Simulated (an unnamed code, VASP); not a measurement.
# One calculation of Si5Ge, two programs

```
Si Ge
1.0
     2.42215   -3.93541    0.00000
     2.42215    3.93541    0.00000
     0.00000    0.00000    4.83347
Si Ge
5 1
Cartesian
  2.4222 -2.6316 4.8116
  2.4222 2.6316 4.8116
  2.4222 1.3569 2.3934
  2.4222 -1.3569 2.3934
  0.0000 0.0000 2.3932
  2.4222 0.0000 4.8076
```

Alike in both runs: functional PBE; k mesh 4 × 4 × 3; occupations gaussian, width 0.2 eV; no spin polarisation.

The unnamed code relaxed the structure, and its values are those at the end. VASP's run is a single point on that final structure, the one shown.

```csv
,VASP,unnamed code
version,VASP 6.6.1,unnamed code
potentials or method,"VASP PAW PBE potentials, release 64 (Si, Ge_d)","scalar-relativistic, plane waves, PAW"
plane-wave cutoff (eV),500,420
valence electrons in the cell,34,34
```

VASP gave:

```
gap on the k mesh at the Fermi level (eV) : none
pressure (GPa)                            : 0.1
rms of the force components (eV/Å)        : 0.004
```

Task: Which values does the unnamed code return?

Result: gap on the k mesh at the Fermi level (eV): none; pressure (GPa): 0.2; rms of the force components (eV/Å): 0.004.

A gap of «none» marks a metal or a gap that the smearing closes. With one functional, cell and mesh, what is left measures potentials, basis and numerics.

The k mesh is coarse, so the values compare programs but aren't converged.

Run times:

- unnamed code: 102 s of wall time on 1 thread of an Intel Xeon at 2.5 GHz (Skylake/Cascade Lake), started by `dft run input.yaml --threads 1 --pin off --max-ram 2560MiB --backend cpu --events-out ev --progress --plain --runs-dir out`.

Each run was timed once on a shared host, so it is rough. The unnamed code's time covers its whole relaxation, of 17 steps. The unnamed code was a development build. These times show the scale of the cost.
